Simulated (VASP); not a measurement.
Runs of VASP 6.6.1 on La. The structure is that of space group P6_3/mmc (No. 194), or close to it. The cells are those of the table. 

```csv
task,cell,k mesh,cutoff (eV),gap on the mesh (eV),pressure (GPa),moment (μB)
single point,"a = 3.925, b = 3.925, c = 6.331 Å, angles 90.0, 90.0, 120.0°, 2 atoms",11 × 11 × 6,500,none,(a),0.00
single point,"a = 3.877, b = 3.877, c = 6.255 Å, angles 90.0, 90.0, 120.0°, 2 atoms",11 × 11 × 6,500,none,-1.8,0.00
single point,"a = 3.779, b = 3.779, c = 6.096 Å, angles 90.0, 90.0, 120.0°, 2 atoms",10 × 10 × 5,520,none,0.1,0.00
relaxation of cell and atoms,"relaxed from a = 3.754, b = 3.754, c = 6.131 Å, angles 90.0, 90.0, 120.0°, 2 atoms",10 × 10 × 5,600,none,0.0,0.00
single point,"a = 3.675, b = 3.675, c = 5.929 Å, angles 90.0, 90.0, 120.0°, 2 atoms",16 × 16 × 9,520,none,2.4,0.00
```

Alike in all rows: level PBE; potentials or basis VASP PAW PBE potentials, release 64 (La); spin collinear; smearing fermi-dirac 0.05 eV.

Q: Estimate the missing entries.

A: (a) -2.5.

Caveats: spin-orbit coupling is left out, which moves the levels of the heavy elements.

A k mesh can miss the band edges, and the runs leave out spin-orbit coupling on La.

A gap of «none» marks levels without a gap at the run's occupations.

Wall time of the runs with 2 atoms in the input: PBE single point (4 runs), 2.7 to 16 min each; PBE cell relaxation, 12 min. They ran on one MPI rank of various AMD EPYC and Intel Xeon processors. Launch command: `mpirun -np 1 vasp_std > vasp.out`. Each time covers all that its run computed. The hosts were shared with other jobs, which can slow a run.
